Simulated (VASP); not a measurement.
A run of VASP 6.6.1 is set up as follows.

Contents of INCAR:

```
SYSTEM = TiS2
ALGO = Normal
EDIFF = 1E-6
ENCUT = 500
GGA_COMPAT = .False.
ISIF = 2
ISMEAR = -1
LASPH = .True.
LCHARG = .True.
LELF = .True.
LREAL = .False.
LVHAR = .True.
LWAVE = .False.
NBANDS = 19
NELM = 120
PREC = Accurate
SIGMA = 0.05
```

File KPOINTS:

```
k-points
0
Gamma
  9 9 5
  0 0 0
```

Contents of POSCAR:

```
TiS2
1.0
    3.4789189501      0.0000000000      0.0000000000
   -1.7394594751      3.0128321885      0.0000000000
    0.0000000000      0.0000000000      5.8066950237
Ti S
1 2
Direct
    0.0000000000      0.0000000000      0.0000000000
    0.6666666667      0.3333333333      0.7500000000
    0.3333333333      0.6666666667      0.2500000000
```

Potentials or basis: VASP PAW LDA potentials, release 64 (Ti_sv, S).

Command:

```bash
$ cat potpaw_LDA.64/Ti_sv/POTCAR potpaw_LDA.64/S/POTCAR > POTCAR
$ mpirun -np 1 vasp_std > vasp.out
```

Q: Predict the band gap on the k mesh.

A: Zero (band 12 reaches 4.67 eV, above the bottom of band 13 at 4.57 eV).

Q: Estimate the largest force.

A: 0.980 eV/Å.

Q: Predict the pressure.

A: -10.6 GPa.

Forces in eV/Å, atoms in the order of the input:
```
Ti   0.000  0.000  0.000
S    0.000  0.000  0.980
S    0.000  0.000 -0.980
```

The LDA single point behind this (3 atoms in its input) took 55 s on one MPI rank of Intel Xeon 6975P-C. The host was shared with other jobs.
